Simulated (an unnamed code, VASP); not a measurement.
## Two plane-wave programs on Be2H

```
Be H
1.0
     4.24931    0.00000    0.00000
    -2.12465    3.68001    0.00000
     0.00000    0.00000    7.29127
Be H
4 2
Cartesian
  2.1247 0.0000 0.0000
  -1.0623 1.8400 0.0000
  1.0623 1.8400 0.0000
  0.0000 0.0000 0.0000
  0.0000 0.0000 3.2697
  0.0000 0.0000 4.0216
```

Alike in both runs: functional PBE; k mesh 6 × 6 × 4; occupations gaussian, width 0.1 eV; no spin polarisation.

The unnamed code relaxed the structure, and its values are those at the end. VASP's run is a single point on that final structure, the one shown.

|  | VASP | unnamed code |
| --- | --- | --- |
| version | VASP 6.6.1 | unnamed code |
| potentials or method | VASP PAW PBE potentials, release 64 (Be, H) | scalar-relativistic, plane waves, PAW |
| plane-wave cutoff (eV) | 520 | 420 |
| valence electrons in the cell | 10 | 10 |

|  | VASP | unnamed code | unnamed code less VASP |
| --- | --- | --- | --- |
| gap on the k mesh at the Fermi level (eV) | none | none | - |
| pressure (GPa) | 0.1 | 0.1 | +0.01 |

A gap of «none» marks a metal or a gap that the smearing closes.

Run times:

- unnamed code: 80 s of wall time on 1 thread of an Arm Neoverse N1, started by `dft run input.yaml --threads 1 --pin off --max-ram 2560MiB --backend cpu --events-out ev --progress --plain --runs-dir out`.

Each run was timed once on a shared host, so it is rough. The unnamed code's time covers its whole relaxation, of 35 steps. The unnamed code was a development build. These times show the scale of the cost.
